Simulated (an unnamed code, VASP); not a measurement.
## Two plane-wave programs on CuI

```
Cu I
1.0
     4.38238    0.00000    0.00000
    -2.19119    3.79525    0.00000
     0.00000    0.00000    8.20078
Cu I
2 2
Direct
  0.33333 0.66667 0.25000
  0.66667 0.33333 0.75000
  0.33333 0.66667 0.75000
  0.66667 0.33333 0.25000
```

Alike in both runs: functional PBE; k mesh 6 × 6 × 2; occupations gaussian, width 0.1 eV; no spin polarisation.

The unnamed code relaxed the structure, and its values are those at the end. VASP's run is a single point on that final structure, the one shown.

|  | VASP | unnamed code |
| --- | --- | --- |
| version | VASP 6.6.1 | unnamed code |
| potentials or method | VASP PAW PBE potentials, release 64 (Cu, I) | scalar-relativistic, plane waves, PAW |
| plane-wave cutoff (eV) | 600 | 420 |
| valence electrons in the cell | 36 | 72 |

The unnamed code gave:

```
gap on the k mesh at the Fermi level (eV) : 1.16
least direct gap on the mesh (eV)         : 1.16
pressure (GPa)                            : 0.1
```

Q: Which values does VASP return?

A: gap on the k mesh at the Fermi level (eV): 1.18; least direct gap on the mesh (eV): 1.18; pressure (GPa): 0.2.

The functional is the same, so the differences come from potentials, cutoffs and numerics. VASP's potentials hold 36 valence electrons a cell and the unnamed code's 72, so a difference there can come from the potentials and not from the codes.

Neither program's run includes spin-orbit coupling.

Time and hardware:

|  | unnamed code | VASP |
| --- | --- | --- |
| wall time | 37 s | not given |
| run on | 1 thread | 1 core |
| processor | Intel Xeon 6975P-C (Granite Rapids) | virtual AMD Turin |
| launch command | `dft run input.yaml --threads 1 --pin off --max-ram 2560MiB --backend cpu --events-out ev --progress --plain --runs-dir out` | `mpirun -np 1 vasp_std > vasp.out` |

Each run was timed once on a host shared with other jobs, which can slow it. The unnamed code's time covers its whole relaxation, of 13 steps. The unnamed code was a development build. These times show the scale of the cost.
